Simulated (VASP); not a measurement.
The system is PbO.

```
Pb O
1.0
     3.98040    0.00000    0.00000
     0.00000    3.98040    0.00000
     0.00000    0.00000    5.00091
Pb O
2 2
Cartesian
  0.0000 1.9902 1.1834
  1.9902 0.0000 3.8175
  0.0000 0.0000 0.0000
  1.9902 1.9902 0.0000
```

Program: VASP 6.6.1. Alike in all runs: task single point; no spin polarisation; cell as given; smearing gaussian 0.01 eV.

Problem. Order these runs on this cell by their band gap on the k mesh, lowest first.
A. level LDA; potentials or basis VASP PAW LDA potentials, release 64 (Pb_d, O_h); k mesh 6 × 6 × 6; cutoff (eV) 1340
B. level PBE0; potentials or basis VASP PAW PBE potentials, release 64 (Pb_d, O); k mesh 4 × 4 × 4; cutoff (eV) 520; grid for exact exchange (PRECFOCK) Normal; share of exact exchange 0.25
C. level HSE06; potentials or basis VASP PAW PBE potentials, release 64 (Pb_d, O); k mesh 4 × 4 × 4; cutoff (eV) 520; grid for exact exchange (PRECFOCK) Normal; share of exact exchange 0.25; screening parameter 0.2079 1/Å

Solution. A (1.18 eV), C (1.89 eV), B (2.58 eV).

Caveats: spin-orbit coupling is left out, which moves the levels of the heavy elements.

A k mesh can miss the band edges.

Time and hardware: 3 timed runs behind this (inputs of 4 atoms) took 2.2 to 44 min of wall time each, on 1 to 4 MPI ranks of AMD EPYC 9R45 (Zen 5) or Intel Xeon Platinum 8259CL (Skylake/Cascade Lake). The hosts were shared with other jobs, which can slow a run.
